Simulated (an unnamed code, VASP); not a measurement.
## Zr2TeSe in VASP and in the unnamed code

```
Zr Te Se
1.0
     1.81523   -3.14408    0.00000
    -5.44570   -3.14408    0.00000
     0.00000    0.00000   -7.71238
Zr Te Se
4 2 2
Direct
  0.00000 0.66667 0.76567
  0.50000 0.16667 0.76567
  0.00000 0.66667 0.23433
  0.50000 0.16667 0.23433
  0.00000 0.00000 0.50000
  0.50000 0.50000 0.50000
  0.50000 0.83333 0.00000
  0.00000 0.33333 0.00000
```

Alike in both runs: task single point; functional PBE; k mesh 6 × 4 × 4; occupations gaussian, width 0.2 eV; no spin polarisation.

```csv
,VASP,unnamed code
version,VASP 6.6.1,unnamed code
potentials or method,"VASP PAW PBE potentials, release 64 (Zr_sv, Te, Se)","scalar-relativistic, plane waves, PAW"
plane-wave cutoff (eV),520,420
valence electrons in the cell,72,112
```

The unnamed code gave:

| Item | Value |
| --- | --- |
| gap on the k mesh at the Fermi level (eV) | none |
| pressure (GPa) | 0.1 |
| traceless stress, the component that is largest in VASP (GPa) | -0.06 |
| rms of the force components (eV/Å) | 0.005 |

Problem. Estimate VASP's values.

Solution. gap on the k mesh at the Fermi level (eV): none; pressure (GPa): 0.1; traceless stress, the component that is largest in VASP (GPa): -0.04; rms of the force components (eV/Å): 0.002.

Atom by atom the forces differ by 0.002 eV/Å (rms over components). A gap of «none» marks a metal or a gap that the smearing closes. VASP's potentials hold 72 valence electrons a cell and the unnamed code's 112, so a difference there can come from the potentials and not from the codes.

Spin-orbit coupling is off throughout.

Run times:

|  | VASP | unnamed code |
| --- | --- | --- |
| wall time | not given | 13 s |
| run on | 1 core | 1 thread |
| processor | Intel Xeon 6975P-C (Granite Rapids) | AMD EPYC 9R45 (Zen 5) |
| launch command | `mpirun -np 1 vasp_std > vasp.out` | `dft run input.yaml --threads 1 --pin off --max-ram 3072MiB --backend cpu --events-out ev --progress --plain --runs-dir out` |

Each run was timed once on a shared host, so it is rough. A run may also have computed things that aren't shown. The unnamed code was a development build. These times show the scale of the cost.
